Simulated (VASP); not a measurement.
# NdSi6 (Pm-3m) in VASP: density of states with PBE

Aim: the density of states of NdSi6 with PBE.

All numbers are computed with VASP 6.6.1; they aren't measurements. Logs are shortened: lines on timing, memory, paths and dates and some standing lists are left out, and cuts for length are marked.

### Step 1. The cell of the first run

Symmetry: Pm-3m, No. 221, cubic system. Conventional cell: a = 4.923 Å, b = 4.923 Å, c = 4.923 Å, α = 90.00°, β = 90.00°, γ = 90.00°. Nd (site symmetry m-3m) has 24 Si at 3.63 Å within 4.8 Å. Within 2.7 Å of Si (site symmetry 4mm) lie 5 Si at 2.04 Å.

### Step 2. Density of states, PBE

File POSCAR:

```
NdSi6
1.0
    4.9230469600      0.0000000000      0.0000000000
    0.0000000000      4.9230469600      0.0000000000
    0.0000000000      0.0000000000      4.9230469600
Nd Si
1 6
Direct
    0.0000000000      0.0000000000      0.0000000000
    0.5000000000      0.5000000000      0.2070000000
    0.5000000000      0.5000000000      0.7930000000
    0.2070000000      0.5000000000      0.5000000000
    0.7930000000      0.5000000000      0.5000000000
    0.5000000000      0.2070000000      0.5000000000
    0.5000000000      0.7930000000      0.5000000000
```

File INCAR.step1:

```
  PREC = Accurate
  ENCUT = 520
  EDIFF = 1E-6
  ISMEAR = -1
  SIGMA = 0.1
  LREAL = F
  LASPH = T
  NELM = 100
  ALGO = Normal
  ISIF = 2
  LWAVE = F
  LCHARG = T
  LMAXMIX = 6
  GGA = PE
  NBANDS = 28
```

File KPOINTS.step1:

```
Automatic mesh
0
Gamma
  4 4 4
  0.5 0.5 0.5
```

File INCAR.step2:

```
  PREC = Accurate
  ENCUT = 520
  EDIFF = 1E-6
  ISMEAR = -5
  SIGMA = 0.1
  LREAL = F
  LASPH = T
  NELM = 100
  ALGO = Normal
  ISIF = 2
  LWAVE = F
  LCHARG = F
  LMAXMIX = 6
  GGA = PE
  LORBIT = 11
  NEDOS = 2001
  ICHARG = 11
```

File KPOINTS.step2:

```
regular mesh
0
Gamma
  6 6 6
```

Potentials or basis: VASP PAW PBE potentials, release 64 (Nd, Si).

Launch:

```
> cat potpaw_PBE.64/Nd/POTCAR potpaw_PBE.64/Si/POTCAR > POTCAR
> cp INCAR.step1 INCAR
> cp KPOINTS.step1 KPOINTS
> mpirun -np 1 vasp_std > vasp.out
> cp INCAR.step2 INCAR
> cp KPOINTS.step2 KPOINTS
> mpirun -np 1 vasp_std > vasp.out
```

OUTCAR:

```text
PREC = Accurate
   ENCUT = 520
   EDIFF = 1E-6
   ISMEAR = -5
   LREAL = F
   LASPH = T
   NELM = 100
   ISIF = 2
   GGA = PE
   LORBIT = 11
   ICHARG = 11

 ion  position               nearest neighbor table
   1  0.000  0.000  0.000-
   2  0.500  0.500  0.207-   3 2.04   4 2.04   5 2.04   6 2.04   7 2.04   3 2.88
   3  0.500  0.500  0.793-   2 2.04   4 2.04   5 2.04   6 2.04   7 2.04   2 2.88
   4  0.207  0.500  0.500-   5 2.04   3 2.04   2 2.04   6 2.04   7 2.04   5 2.88
   5  0.793  0.500  0.500-   4 2.04   3 2.04   2 2.04   6 2.04   7 2.04   4 2.88
   6  0.500  0.207  0.500-   7 2.04   3 2.04   4 2.04   5 2.04   2 2.04   7 2.88
   7  0.500  0.793  0.500-   6 2.04   3 2.04   4 2.04   5 2.04   2 2.04   6 2.88

  LATTYP: Found a simple cubic cell.
 ALAT       =     4.9230469600

  Lattice vectors:

 A1 = (   4.9230469600,   0.0000000000,   0.0000000000)
 A2 = (   0.0000000000,   4.9230469600,   0.0000000000)
 A3 = (   0.0000000000,   0.0000000000,   4.9230469600)

Analysis of symmetry for initial positions (statically):
=====================================================================
 Subroutine PRICEL returns:
 Original cell was already a primitive cell.

 Routine SETGRP: Setting up the symmetry group for a
 simple cubic supercell.

 Subroutine GETGRP returns: Found 48 space group operations
 (whereof 48 operations were pure point group operations)
 out of a pool of 48 trial point group operations.

The static configuration has the point symmetry O_h .

Analysis of symmetry for dynamics (positions and initial velocities):
=====================================================================
 Subroutine PRICEL returns:
 Original cell was already a primitive cell.

 Routine SETGRP: Setting up the symmetry group for a
 simple cubic supercell.

 Subroutine GETGRP returns: Found 48 space group operations
 (whereof 48 operations were pure point group operations)
 out of a pool of 48 trial point group operations.

The dynamic configuration has the point symmetry O_h .

 Subroutine INISYM returns: Found 48 space group operations
 (whereof 48 operations are pure point group operations),
 and found     1 'primitive' translations

----------------------------------------------------------------------------------------

                                     Primitive cell

  volume of cell :     119.3169

  direct lattice vectors                    reciprocal lattice vectors
     4.923046960  0.000000000  0.000000000     0.203126236  0.000000000  0.000000000
     0.000000000  4.923046960  0.000000000     0.000000000  0.203126236  0.000000000
     0.000000000  0.000000000  4.923046960     0.000000000  0.000000000  0.203126236

  length of vectors
     4.923046960  4.923046960  4.923046960     0.203126236  0.203126236  0.203126236

  position of ions in fractional coordinates (direct lattice)
     0.000000000  0.000000000  0.000000000
     0.500000000  0.500000000  0.207000000
     0.500000000  0.500000000  0.793000000
     0.207000000  0.500000000  0.500000000
     0.793000000  0.500000000  0.500000000
     0.500000000  0.207000000  0.500000000
     0.500000000  0.793000000  0.500000000

  ion indices of the primitive-cell ions
   primitive index   ion index
                 1           1
                 2           2
                 3           3
                 4           4
                 5           5
                 6           6
                 7           7

----------------------------------------------------------------------------------------

 KPOINTS: regular mesh

Automatic generation of k-mesh.
 Grid dimensions read from file:
 generate k-points for:    6    6    6

 Generating k-lattice:

  Cartesian coordinates                     Fractional coordinates (reciprocal lattice)
     0.033854373  0.000000000  0.000000000     0.166666667  0.000000000  0.000000000
     0.000000000  0.033854373  0.000000000     0.000000000  0.166666667  0.000000000
     0.000000000  0.000000000  0.033854373     0.000000000  0.000000000  0.166666667

  Length of vectors
     0.033854373  0.033854373  0.033854373

  Shift w.r.t. Gamma in fractional coordinates (k-lattice)
     0.000000000  0.000000000  0.000000000

 TETIRR: Found    104 inequivalent tetrahedra from     1296

 Subroutine IBZKPT returns following result:
 ===========================================

 Found     20 irreducible k-points:

 Following reciprocal coordinates:
            Coordinates               Weight
  0.000000  0.000000  0.000000      1.000000
  0.166667  0.000000  0.000000      6.000000
  0.333333  0.000000  0.000000      6.000000
  0.500000  0.000000  0.000000      3.000000
  0.166667  0.166667  0.000000     12.000000
  0.333333  0.166667  0.000000     24.000000
[... 12 lines left out ...]
  0.500000  0.500000  0.333333      6.000000
  0.500000  0.500000  0.500000      1.000000
   k-points           NKPTS =     20   k-points in BZ     NKDIM =     20   number of bands    NBANDS=     23
   number of dos      NEDOS =   2001   number of ions     NIONS =      7
   total plane-waves  NPLWV =  64000
   dimension x,y,z NGX =    40 NGY =   40 NGZ =   40
   dimension x,y,z NGXF=    80 NGYF=   80 NGZF=   80
   ions per type =               1   6
   NGX,Y,Z   is equivalent  to a cutoff of  13.51, 13.51, 13.51 a.u.
   NGXF,Y,Z  is equivalent  to a cutoff of  27.02, 27.02, 27.02 a.u.
 SYSTEM =  unknown system
   PREC   = accura    normal or accurate (medium, high low for compatibility)
   ISTART =      0    job   : 0-new  1-cont  2-samecut
   ICHARG =     11    charge: 1-file 2-atom 10-const
   ISPIN  =      1    spin polarized calculation?
   LNONCOLLINEAR =      F non collinear calculations
   LSORBIT =      F    spin-orbit coupling
   LASPH  =      T    aspherical Exc in radial PAW
   ENCUT  =  520.0 eV  38.22 Ry    6.18 a.u.   9.15  9.15  9.15*2*pi/ulx,y,z
   NELM   =    100;   NELMIN=  2; NELMDL=  0     # of ELM steps
   EDIFF  = 0.1E-05   stopping-criterion for ELM
   LREAL  =      F    real-space projection
   EDIFFG = 0.1E-04   stopping-criterion for IOM
   NSW    =      0    number of steps for IOM
   IBRION =     -1    ionic relax: 0-MD 1-quasi-New 2-CG
   NFREE  =      0    steps in history (QN), initial steepest desc. (CG)
   ISIF   =      2    stress and relaxation
   ISYM   =      2    0-nonsym 1-usesym 2-fastsym
   POTIM  = 0.5000    time-step for ionic-motion
   TEBEG  =    0.0;   TEEND  =   0.0 temperature during run
   PSTRESS=    0.0 pullay stress
   NELECT =      38.0000    total number of electrons
   NUPDOWN=      -1.0000    fix difference up-down
   EMIN   =  10.00;   EMAX   =-10.00  energy-range for DOS
   EFERMI =   0.00;   METHOD = LEGACY
   ISMEAR =    -5;   SIGMA  =   0.10  broadening in eV -4-tet -1-fermi 0-gaus
   EFERMI_NEDOS =   21; number of points for ismear=-14 and -15
   IALGO  =     38    algorithm
   IMIX   =      4    mixing-type and parameters
     AMIX     =   0.40;   BMIX     =  1.00
     AMIX_MAG =   1.60;   BMIX_MAG =  1.00
  volume/ion in A,a.u.               =      17.05       115.03
  Fermi-wavevector in a.u.,A,eV,Ry     =   1.117983  2.112682 17.005746  1.249887
  Thomas-Fermi vector in A             =   2.254611
   LORBIT       =     11    0 simple, 1 ext, 2 COOP (PROOUT), +10 PAW based schemes
   GGA     = PE    functional components
   LHFCALC =     F    Hartree Fock is set to
   AEXX    =    0.0000 exact exchange contribution
   IVDW    =     0    specifies the selected vdW correction
   LEPSILON=     F    determine dielectric tensor
   LRPA    =     F    only Hartree local field effects (RPA)
 non-spin polarized calculation
 Fermi weights with tetrahedron method with Bloechl corrections
  energy-cutoff  :      520.00
  volume of cell :      119.32
 maximum number of plane-waves:      3235
 NGX is ok and might be reduce to    40

 number of electron      37.9999998 magnetization

 Free energy of the ion-electron system (eV)
  ---------------------------------------------------
  ext. energy  EPLUGINS =         0.00000000
  ---------------------------------------------------
  free energy    TOTEN  =       -22.26585170 eV

  energy without entropy =      -22.26585170  energy(sigma->0) =      -22.26585170

 E-fermi :   8.8535     XC(G=0): -10.4445

 val. band max:        8.8641691313   @ k =   0.3333   0.3333   0.0000
 cond. band min:       8.8549041906   @ k =   0.5000   0.3333   0.3333
 fundamental gap:     -0.0092649407
 Fermi energy:         8.8535498854

 k-point     1 :       0.0000    0.0000    0.0000
  band No.  band energies     occupation
      1     -28.7649      2.00000
      2     -10.1178      2.00000
      3     -10.1178      2.00000
      4     -10.1178      2.00000
      5      -8.6602      2.00000
      6      -1.2358      2.00000
[... 15 lines left out ...]
     22       9.2098      0.00000
     23       9.2098      0.00000

 k-point     2 :       0.1667    0.0000    0.0000
  band No.  band energies     occupation
      1     -28.7646      2.00000
      2     -10.1427      2.00000
      3     -10.1160      2.00000
      4     -10.1160      2.00000
      5      -8.5910      2.00000
      6      -2.0932      2.00000
[... 15 lines left out ...]
     22       8.8935      0.00000
     23       8.9618      0.00000

 k-point     3 :       0.3333    0.0000    0.0000
  band No.  band energies     occupation
      1     -28.7642      2.00000
      2     -10.1891      2.00000
      3     -10.1123      2.00000
      4     -10.1123      2.00000
      5      -8.4471      2.00000
      6      -2.9806      2.00000
[... 15 lines left out ...]
     22       8.8749      0.00000
     23       8.9306      0.00000

 k-point     4 :       0.5000    0.0000    0.0000
  band No.  band energies     occupation
      1     -28.7640      2.00000
      2     -10.2110      2.00000
      3     -10.1104      2.00000
      4     -10.1104      2.00000
      5      -8.3712      2.00000
      6      -3.3136      2.00000
[... 15 lines left out ...]
     22       8.9184      0.00000
     23       8.9420      0.00000

 k-point     5 :       0.1667    0.1667    0.0000
  band No.  band energies     occupation
      1     -28.7644      2.00000
      2     -10.1465      2.00000
      3     -10.1291      2.00000
      4     -10.1142      2.00000
      5      -8.5319      2.00000
      6      -2.0800      2.00000
[... 330 lines left out ...]
 k-point    18 :       0.5000    0.3333    0.3333
  band No.  band energies     occupation
      1     -28.7627      2.00000
      2     -10.1579      2.00000
      3     -10.1425      2.00000
      4     -10.1389      2.00000
      5      -8.1364      2.00000
      6      -3.0426      2.00000
[... 15 lines left out ...]
     22       8.9625      0.00000
     23       9.0829      0.00000

 k-point    19 :       0.5000    0.5000    0.3333
  band No.  band energies     occupation
      1     -28.7625      2.00000
      2     -10.1521      2.00000
      3     -10.1521      2.00000
      4     -10.1375      2.00000
      5      -8.0840      2.00000
      6      -3.0198      2.00000
[... 15 lines left out ...]
     22       8.9764      0.00000
     23       8.9816      0.00000

 k-point    20 :       0.5000    0.5000    0.5000
  band No.  band energies     occupation
      1     -28.7622      2.00000
      2     -10.1484      2.00000
      3     -10.1484      2.00000
      4     -10.1484      2.00000
      5      -8.0249      2.00000
      6      -3.0149      2.00000
[... 15 lines left out ...]
     22       8.8575      0.00000
     23       9.0297      0.00000

------------------------ aborting loop because EDIFF is reached ----------------------------------------

  FORCE on cell =-STRESS in cart. coord.  units (eV):
  Direction    XX          YY          ZZ          XY          YZ          ZX
  --------------------------------------------------------------------------------------
  -------------------------------------------------------------------------------------
  Total       30.6562908     30.6562908     30.6562908      0.0000000      0.0000000      0.0000000
  in kB      411.6501278    411.6501278    411.6501278      0.0000000      0.0000000      0.0000000
  external PRESSURE =     411.6501278 kB  Pullay stress =       0.0000000 kB

 VOLUME and BASIS-vectors are now :
 -----------------------------------------------------------------------------
  energy-cutoff  :      520.00
  volume of cell :      119.32
      direct lattice vectors                 reciprocal lattice vectors
     4.923046960  0.000000000  0.000000000     0.203126236  0.000000000  0.000000000
     0.000000000  4.923046960  0.000000000     0.000000000  0.203126236  0.000000000
     0.000000000  0.000000000  4.923046960     0.000000000  0.000000000  0.203126236

 POSITION                                       TOTAL-FORCE (eV/Angst)
 -----------------------------------------------------------------------------------
      0.00000      0.00000      0.00000         0.000000      0.000000     -0.000000
      2.46152      2.46152      1.01907         0.000000      0.000000     -9.121493
      2.46152      2.46152      3.90398        -0.000000     -0.000000      9.121493
      1.01907      2.46152      2.46152        -9.121493     -0.000000     -0.000000
      3.90398      2.46152      2.46152         9.121493      0.000000     -0.000000
      2.46152      1.01907      2.46152        -0.000000     -9.121493     -0.000000
      2.46152      3.90398      2.46152         0.000000      9.121493     -0.000000
 -----------------------------------------------------------------------------------
    total drift:                               -0.000000     -0.000000     -0.000000

  FREE ENERGIE OF THE ION-ELECTRON SYSTEM (eV)
  ---------------------------------------------------
  free  energy   TOTEN  =       -22.2658516951 eV

  energy  without entropy=      -22.2658516951  energy(sigma->0) =      -22.26585170

 total charge

# of ion       s       p       d       f       tot
--------------------------------------------------
    1        1.984   5.381   0.340   3.231  10.935
    2        0.807   1.225   0.000   0.000   2.032
    3        0.807   1.225   0.000   0.000   2.032
    4        0.807   1.225   0.000   0.000   2.032
    5        0.807   1.225   0.000   0.000   2.032
    6        0.807   1.225   0.000   0.000   2.032
    7        0.807   1.225   0.000   0.000   2.032
--------------------------------------------------
tot          6.827  12.729   0.340   3.231  23.127
```

Wall time 2.2 min (1 thread of Intel Xeon Platinum 8375C at 2.90GHz (Ice Lake), shared host); peak memory 0.25 GiB.

Results:

| Item | Value |
| --- | --- |
| Valence electrons inside the program's atomic spheres | Nd 10.94; Si 2.03 |

Levels at points of the mesh, in eV from the Fermi level:
```
           k point  band 16  band 17  band 18  band 19  band 20  band 21  band 22  band 23
(0.00, 0.00, 0.00)    -1.26    -1.26    -0.07    -0.07    -0.07    -0.05     0.36     0.36
(0.50, 0.00, 0.00)    -1.41    -1.04    -1.04    -0.94     0.01     0.01     0.06     0.09
(0.50, 0.50, 0.00)    -1.37    -1.37     0.02     0.03     0.04     0.04     0.04     0.14
(0.50, 0.50, 0.50)    -0.40    -0.02    -0.02    -0.02     0.00     0.00     0.00     0.18
```

Caveat: spin-orbit coupling is left out, which moves the levels of the heavy elements; without U or exact exchange the f levels are misplaced, which can close gaps and shift moments and volumes; tetrahedron occupations give inexact forces and stress in metals.
